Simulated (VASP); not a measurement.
# BP (F-43m) in VASP: further runs

BP is run at these levels: PBE; tasks: vibrations by perturbation theory.

All numbers are computed with VASP 6.6.1; they aren't measurements. Logs are shortened: lines on timing, memory, paths and dates and some standing lists are left out, and cuts for length are marked.

## (1) The cell of the first run

The structure is cubic, space group F-43m (No. 216). The conventional cell has a = 4.411 Å, b = 4.411 Å, c = 4.411 Å, α = 90.00°, β = 90.00°, γ = 90.00°. B (site symmetry -43m) has 4 P at 1.91 Å within 2.5 Å. P (site symmetry -43m) has 4 B at 1.91 Å within 2.5 Å.

## (2) Vibrations by perturbation theory, PBE

Input file INCAR:

```
SYSTEM = BP
PREC     = Accurate       ! precision mode
ENCUT    = 500            ! plane-wave cutoff, eV
EDIFF    = 1E-8           ! SCF threshold, eV
ISMEAR   = 0              ! smearing method
SIGMA    = 0.01           ! smearing width, eV
LREAL    = .FALSE.        ! projectors in reciprocal space
LASPH    = .TRUE.         ! aspherical terms in the spheres
NELM     = 120            ! most SCF steps
ALGO     = Normal         ! electronic algorithm
ISIF     = 2              ! what is computed and relaxed
LWAVE    = .FALSE.        ! write WAVECAR
LCHARG   = .FALSE.        ! write CHGCAR
GGA      = PE             ! functional
IBRION   = 8              ! ionic algorithm
NSW      = 1              ! ionic steps
LEPSILON = .TRUE.         ! dielectric tensor by DFPT
GGA_COMPAT= .FALSE.
```

Input file KPOINTS:

```
regular mesh
0
G
  12 12 12
  0 0 0
```

Input file POSCAR:

```
BP
1.0
    0.0000000000      2.2053451635      2.2053451635
    2.2053451635      0.0000000000      2.2053451635
    2.2053451635      2.2053451635      0.0000000000
B P
1 1
Direct
    0.0000000000      0.0000000000      0.0000000000
    0.2500000000      0.2500000000      0.2500000000
```

Potentials or basis: VASP PAW PBE potentials, release 64 (B, P).

Started as:

```bash
$ cat potpaw_PBE.64/B/POTCAR potpaw_PBE.64/P/POTCAR > POTCAR
$ mpirun -np 1 vasp_std > vasp.out
```

OUTCAR:

```text
SYSTEM = BP
   PREC = Accurate
   ENCUT = 500
   EDIFF = 1E-8
   ISMEAR = 0
   LREAL = .FALSE.
   LASPH = .TRUE.
   NELM = 120
   ISIF = 2
   GGA = PE
   IBRION = 8
   NSW = 1
   LEPSILON = .TRUE.

 ion  position               nearest neighbor table
   1  0.000  0.000  0.000-   2 1.91   2 1.91   2 1.91   2 1.91
   2  0.250  0.250  0.250-   1 1.91   1 1.91   1 1.91   1 1.91

  LATTYP: Found a face centered cubic cell.
 ALAT       =     4.4106903270

  Lattice vectors:

 A1 = (   0.0000000000,   2.2053451635,   2.2053451635)
 A2 = (   2.2053451635,   0.0000000000,   2.2053451635)
 A3 = (   2.2053451635,   2.2053451635,   0.0000000000)

Analysis of symmetry for initial positions (statically):
=====================================================================
 Subroutine PRICEL returns:
 Original cell was already a primitive cell.

 Routine SETGRP: Setting up the symmetry group for a
 face centered cubic supercell.

 Subroutine GETGRP returns: Found 24 space group operations
 (whereof 24 operations were pure point group operations)
 out of a pool of 48 trial point group operations.

The static configuration has the point symmetry T_d .

Analysis of symmetry for dynamics (positions and initial velocities):
=====================================================================
 Subroutine PRICEL returns:
 Original cell was already a primitive cell.

 Routine SETGRP: Setting up the symmetry group for a
 face centered cubic supercell.

 Subroutine GETGRP returns: Found 24 space group operations
 (whereof 24 operations were pure point group operations)
 out of a pool of 48 trial point group operations.

The dynamic configuration has the point symmetry T_d .

 Subroutine INISYM returns: Found 24 space group operations
 (whereof 24 operations are pure point group operations),
 and found     1 'primitive' translations

----------------------------------------------------------------------------------------

                                     Primitive cell

  volume of cell :      21.4516

  direct lattice vectors                    reciprocal lattice vectors
     0.000000000  2.205345164  2.205345164    -0.226721879  0.226721879  0.226721879
     2.205345164  0.000000000  2.205345164     0.226721879 -0.226721879  0.226721879
     2.205345164  2.205345164  0.000000000     0.226721879  0.226721879 -0.226721879

  length of vectors
     3.118829040  3.118829040  3.118829040     0.392693814  0.392693814  0.392693814

  position of ions in fractional coordinates (direct lattice)
     0.000000000  0.000000000  0.000000000
     0.250000000  0.250000000  0.250000000

  ion indices of the primitive-cell ions
   primitive index   ion index
                 1           1
                 2           2

----------------------------------------------------------------------------------------

 KPOINTS: regular mesh

Automatic generation of k-mesh.
 Grid dimensions read from file:
 generate k-points for:   12   12   12

 Generating k-lattice:

  Cartesian coordinates                     Fractional coordinates (reciprocal lattice)
[... 413 lines left out ...]
  ---------------------------------------------------
  ---------------------------------------------------
  free energy    TOTEN  =        -0.51703614 eV

  energy without entropy =       -0.51703614

------------------------ aborting loop because EDIFF is reached ----------------------------------------

--------------------------------------- Ionic step        2  -------------------------------------------

------------------------ aborting loop because EDIFF is reached ----------------------------------------

--------------------------------------- Ionic step        3  -------------------------------------------

------------------------ aborting loop because EDIFF is reached ----------------------------------------

 PIEZOELECTRIC TENSOR FIELD DIRECTION 3  (e Angst)
 -----------------------------------------------------------------------------
    -0.00076  0.34360  0.00000           ( -0.00000  0.07658  0.00000)
     0.34360 -0.00076  0.00000           (  0.07658 -0.00000  0.00000)
     0.00000  0.00000  0.00035           (  0.00000  0.00000 -0.00000)

 PIEZOELECTRIC TENSOR FIELD DIRECTION 3  (C/m^2)
 -----------------------------------------------------------------------------
    -0.00057  0.25663  0.00000
     0.25663 -0.00057  0.00000
     0.00000  0.00000  0.00026

--------------------------------------- Ionic step        4  -------------------------------------------

------------------------ aborting loop because EDIFF is reached ----------------------------------------

[... ionic steps 5 to 6 ...]

--------------------------------------- Ionic step        7  -------------------------------------------

 Free energy of the ion-electron system (eV)
  ---------------------------------------------------
  ---------------------------------------------------
  free energy    TOTEN  =        -0.04073198 eV

  energy without entropy =       -0.04073198

------------------------ aborting loop because EDIFF is reached ----------------------------------------

 INTERNAL STRAIN TENSOR  FOR ION    2  DIRECTION 1   (eV/Angst):
 -----------------------------------------------------------------------------
     0.00517  0.00000  0.00000
     0.00000 -0.00014-10.78363
     0.00000-10.78363 -0.00014

 MACROSCOPIC STATIC DIELECTRIC TENSOR (including local field effects in DFT)
 ------------------------------------------------------
           9.199405    -0.000000     0.000000
          -0.000000     9.199405     0.000000
          -0.000000    -0.000000     9.199405
 ------------------------------------------------------

 PIEZOELECTRIC TENSOR (including local field effects)  for field in x, y, z        (e  Angst)
          XX          YY          ZZ          XY          YZ          ZX
  --------------------------------------------------------------------------------
  x    -0.00000     0.00000    -0.00000     0.00000     0.34064     0.00000
  y     0.00000    -0.00000     0.00000     0.00000     0.00000     0.34064
  z     0.00000    -0.00000    -0.00000     0.34064     0.00000     0.00000

 PIEZOELECTRIC TENSOR (including local field effects)  for field in x, y, z        (C/m^2)
          XX          YY          ZZ          XY          YZ          ZX
  --------------------------------------------------------------------------------
  x    -0.00000     0.00000    -0.00000     0.00000     0.25442     0.00000
  y     0.00000    -0.00000     0.00000     0.00000     0.00000     0.25442
  z     0.00000    -0.00000    -0.00000     0.25442     0.00000     0.00000

 BORN EFFECTIVE CHARGES (including local field effects) (in |e|, cummulative output)
 ---------------------------------------------------------------------------------
 ion    1
    1    -0.77819     0.00000     0.00000
    2     0.00000    -0.77819     0.00000
    3     0.00000     0.00000    -0.77819
 ion    2
    1     0.77819     0.00000     0.00000
    2     0.00000     0.77819     0.00000
    3     0.00000     0.00000     0.77819

 INTERNAL STRAIN TENSOR FOR ION    2 for displacements in x,y,z  (eV/Angst):
          X           Y           Z          XY          YZ          ZX
  --------------------------------------------------------------------------------
  x    -0.00000    -0.00000    -0.00000     0.00000   -10.78363     0.00000
  y    -0.00000     0.00000    -0.00000     0.00000     0.00000   -10.78363
  z    -0.00000    -0.00000    -0.00000   -10.78363     0.00000     0.00000

 SECOND DERIVATIVES (NOT SYMMETRIZED)
 ------------------------------------
               1X          1Y          1Z          2X          2Y          2Z
  1X   -22.553873    0.000000    0.000000   22.553873    0.000000    0.000000
  1Y     0.000000  -22.553873    0.000000    0.000000   22.553873    0.000000
  1Z     0.000000    0.000000  -22.553873    0.000000    0.000000   22.553873
  2X    22.558547    0.000000    0.000000  -22.558547    0.000000    0.000000
  2Y     0.000000   22.558547    0.000000    0.000000  -22.558547    0.000000
  2Z     0.000000    0.000000   22.558547    0.000000    0.000000  -22.558547

 Eigenvectors and eigenvalues of the dynamical matrix
 ----------------------------------------------------

   1 f  =   26.227178 THz   164.790218 2PiTHz  874.844480 cm-1   108.466843 meV
             X         Y         Z           dx          dy          dz
      0.000000  0.000000  0.000000    -0.860948    0.000000    0.000000
      1.102673  1.102673  1.102673     0.508693    0.000000    0.000000
[... 21 lines left out ...]
   6 f/i=    0.001190 THz     0.007478 2PiTHz    0.039698 cm-1     0.004922 meV
             X         Y         Z           dx          dy          dz
      0.000000  0.000000  0.000000     0.000000   -0.508693    0.000000
      1.102673  1.102673  1.102673     0.000000   -0.860948    0.000000

--------------------------------------------------------------------------------------------------------

 MACROSCOPIC STATIC DIELECTRIC TENSOR IONIC CONTRIBUTION
 ------------------------------------------------------
           0.226469    -0.000000     0.000000
          -0.000000     0.226469    -0.000000
           0.000000    -0.000000     0.226469
 ------------------------------------------------------

 ELASTIC MODULI CONTR FROM IONIC RELAXATION (kBar)
 Direction    XX          YY          ZZ          XY          YZ          ZX
 --------------------------------------------------------------------------------
 XX          -0.0000      0.0000      0.0000      0.0000     -0.0000      0.0000
 YY           0.0000     -0.0000      0.0000      0.0000      0.0000      0.0000
 ZZ           0.0000      0.0000     -0.0000     -0.0000      0.0000      0.0000
 XY           0.0000      0.0000     -0.0000   -401.5470     -0.0000      0.0000
 YZ          -0.0000      0.0000      0.0000     -0.0000   -401.5470      0.0000
 ZX           0.0000      0.0000      0.0000      0.0000      0.0000   -401.5470
 --------------------------------------------------------------------------------

 PIEZOELECTRIC TENSOR IONIC CONTR  for field in x, y, z        (C/m^2)
          XX          YY          ZZ          XY          YZ          ZX
  --------------------------------------------------------------------------------
  x    -0.00000     0.00000     0.00000    -0.00000    -0.28376     0.00000
  y     0.00000     0.00000     0.00000     0.00000     0.00000    -0.28376
  z     0.00000     0.00000    -0.00000    -0.28376    -0.00000     0.00000
```

Run time: 3.7 min. Hardware: 1 thread of Intel Xeon 8481C, shared host; peak memory 0.24 GiB.

Results:

* Electronic dielectric tensor (diagonal): 9.20
* Born charges (mean of the diagonal): B -0.78; P +0.78 e
* Highest phonon frequency at Γ, LO-TO splitting left out: 875 cm⁻¹

Phonon frequencies in cm⁻¹ (negative: imaginary):
```tsv
q point	frequencies
(0.000, 0.000, 0.000)	0 0 0 875 875 875
```

Electronic dielectric tensor:
```
9.20 0.00 0.00
0.00 9.20 0.00
0.00 0.00 9.20
```

Born effective charge tensors (e):
atom 1, B
```
-0.78  0.00  0.00
 0.00 -0.78  0.00
 0.00  0.00 -0.78
```
atom 2, P
```
0.78 0.00 0.00
0.00 0.78 0.00
0.00 0.00 0.78
```

Caveat: the cell stands under pressure or tension, which shifts response properties.

## (3) Vibrations by perturbation theory, PBE

This run uses another cell than the first one, of 9.33 Å³/atom.

Input file INCAR:

```
SYSTEM = BP
  PREC = Accurate
  ENCUT = 500
  EDIFF = 1E-8
  ISMEAR = 0
  SIGMA = 0.01
  LREAL = .False.
  LASPH = .True.
  NELM = 120
  ALGO = Normal
  ISIF = 2
  LWAVE = .False.
  LCHARG = .True.
  GGA = PE
  NBANDS = 11
  IBRION = 8
  NSW = 1
  LEPSILON = .True.
  GGA_COMPAT = .False.
```

Input file KPOINTS:

```
regular mesh
0
Gamma
  12 12 12
  0 0 0
```

Input file POSCAR:

```
BP
1.0
    0.0000000000      2.1049605360      2.1049605360
    2.1049605360      0.0000000000      2.1049605360
    2.1049605360      2.1049605360      0.0000000000
B P
1 1
Direct
    0.0000000000      0.0000000000      0.0000000000
    0.2500000000      0.2500000000      0.2500000000
```

Potentials or basis: VASP PAW PBE potentials, release 64 (B, P).

Started as:

```bash
$ cat potpaw_PBE.64/B/POTCAR potpaw_PBE.64/P/POTCAR > POTCAR
$ mpirun -np 1 vasp_std > vasp.out
```

OUTCAR:

```text
SYSTEM = BP
   PREC = Accurate
   ENCUT = 500
   EDIFF = 1E-8
   ISMEAR = 0
   LREAL = .False.
   LASPH = .True.
   NELM = 120
   ISIF = 2
   GGA = PE
   IBRION = 8
   NSW = 1
   LEPSILON = .True.

 ion  position               nearest neighbor table
   1  0.000  0.000  0.000-   2 1.82   2 1.82   2 1.82   2 1.82
   2  0.250  0.250  0.250-   1 1.82   1 1.82   1 1.82   1 1.82

  LATTYP: Found a face centered cubic cell.
 ALAT       =     4.2099210720

  Lattice vectors:

 A1 = (   0.0000000000,   2.1049605360,   2.1049605360)
 A2 = (   2.1049605360,   0.0000000000,   2.1049605360)
 A3 = (   2.1049605360,   2.1049605360,   0.0000000000)

Analysis of symmetry for initial positions (statically):
[... 639 lines left out ...]
  z     0.00000     0.00000     0.00000   -18.73449     0.00000     0.00000

 SECOND DERIVATIVES (NOT SYMMETRIZED)
 ------------------------------------
               1X          1Y          1Z          2X          2Y          2Z
  1X   -29.558725    0.000000    0.000000   29.558725    0.000000    0.000000
  1Y     0.000000  -29.558725    0.000000    0.000000   29.558725    0.000000
  1Z     0.000000    0.000000  -29.558725    0.000000    0.000000   29.558725
  2X    29.565564    0.000000    0.000000  -29.565564    0.000000    0.000000
  2Y     0.000000   29.565564    0.000000    0.000000  -29.565564    0.000000
  2Z     0.000000    0.000000   29.565564    0.000000    0.000000  -29.565564

 Eigenvectors and eigenvalues of the dynamical matrix
 ----------------------------------------------------

   1 f  =   30.025151 THz   188.653585 2PiTHz 1001.531218 cm-1   124.173989 meV
             X         Y         Z           dx          dy          dz
      0.000000  0.000000  0.000000     0.000000    0.860945    0.000000
      1.052480  1.052480  1.052480     0.000000   -0.508698    0.000000
[... 21 lines left out ...]
   6 f/i=    0.001521 THz     0.009557 2PiTHz    0.050739 cm-1     0.006291 meV
             X         Y         Z           dx          dy          dz
      0.000000  0.000000  0.000000     0.324995   -0.391346    0.000000
      1.052480  1.052480  1.052480     0.550038   -0.662333    0.000000

--------------------------------------------------------------------------------------------------------

 MACROSCOPIC STATIC DIELECTRIC TENSOR IONIC CONTRIBUTION
 ------------------------------------------------------
           0.512880     0.000000     0.000000
           0.000000     0.512880    -0.000000
           0.000000    -0.000000     0.512880
 ------------------------------------------------------

 ELASTIC MODULI CONTR FROM IONIC RELAXATION (kBar)
 Direction    XX          YY          ZZ          XY          YZ          ZX
 --------------------------------------------------------------------------------
 XX           0.0000      0.0000      0.0000      0.0000      0.0000      0.0000
 YY           0.0000      0.0000      0.0000      0.0000      0.0000      0.0000
 ZZ           0.0000      0.0000      0.0000      0.0000      0.0000      0.0000
 XY           0.0000      0.0000      0.0000  -1049.8133     -0.0000      0.0000
 YZ           0.0000      0.0000      0.0000     -0.0000  -1049.8133     -0.0000
 ZX           0.0000      0.0000      0.0000      0.0000     -0.0000  -1049.8133
 --------------------------------------------------------------------------------

 PIEZOELECTRIC TENSOR IONIC CONTR  for field in x, y, z        (C/m^2)
          XX          YY          ZZ          XY          YZ          ZX
  --------------------------------------------------------------------------------
  x     0.00000     0.00000     0.00000    -0.00000    -0.69046    -0.00000
  y     0.00000     0.00000     0.00000     0.00000    -0.00000    -0.69046
  z     0.00000     0.00000     0.00000    -0.69046    -0.00000     0.00000
```

stdout:

```text
POSCAR found type information on POSCAR B P
 POSCAR found :  2 types and       2 ions
 scaLAPACK will be used
 LDA part: xc-table for (Slater+PW92), standard interpolation
 POSCAR, INCAR and KPOINTS ok, starting setup
 FFT: planning ... GRIDC
 FFT: planning ... GRID_SOFT
 FFT: planning ... GRID
 WAVECAR not read
 entering main loop
[... 23 lines left out ...]
  Direction:   3
 dielectric tensor                  component  3 :     1.399     2.123     9.257
 Linear response DOF=           2
 Linear response progress:
 first order change of Fermi-energy   0.84961E-04
 force on displaced ion       1 direction 1 : -29.559   0.000   0.000
 Born effective charge ion    1 direction 1 :  -1.252   0.000   0.000
 Linear response progress:
 first order change of Fermi-energy   0.81416E-04
 force on displaced ion       2 direction 1 : -29.566   0.000   0.000
 Born effective charge ion    2 direction 1 :   1.247   0.000   0.000
 Born effective charges drift removed
 Linear response finished
```

Run time: 4.9 min. Hardware: 1 thread of Intel Xeon 8481C, shared host; peak memory 0.25 GiB.

What came out:

```yaml
Electronic_dielectric_tensor_diagonal: 9.26
Born_charges_mean_of_the_diagonal: B -1.25; P +1.25 e
Highest_phonon_frequency_at_Γ_LO-TO_splitting_left_out: 1002 cm⁻¹
```

Phonon frequencies in cm⁻¹ (negative: imaginary):
```tsv
q point	frequencies
(0.000, 0.000, 0.000)	0 0 0 1002 1002 1002
```

Electronic dielectric tensor:
```
9.26 0.00 0.00
0.00 9.26 0.00
0.00 0.00 9.26
```

Born effective charge tensors (e):
atom 1, B
```
-1.25  0.00  0.00
 0.00 -1.25  0.00
 0.00  0.00 -1.25
```
atom 2, P
```
1.25 0.00 0.00
0.00 1.25 0.00
0.00 0.00 1.25
```

Caveat: the cell stands under pressure or tension, which shifts response properties.
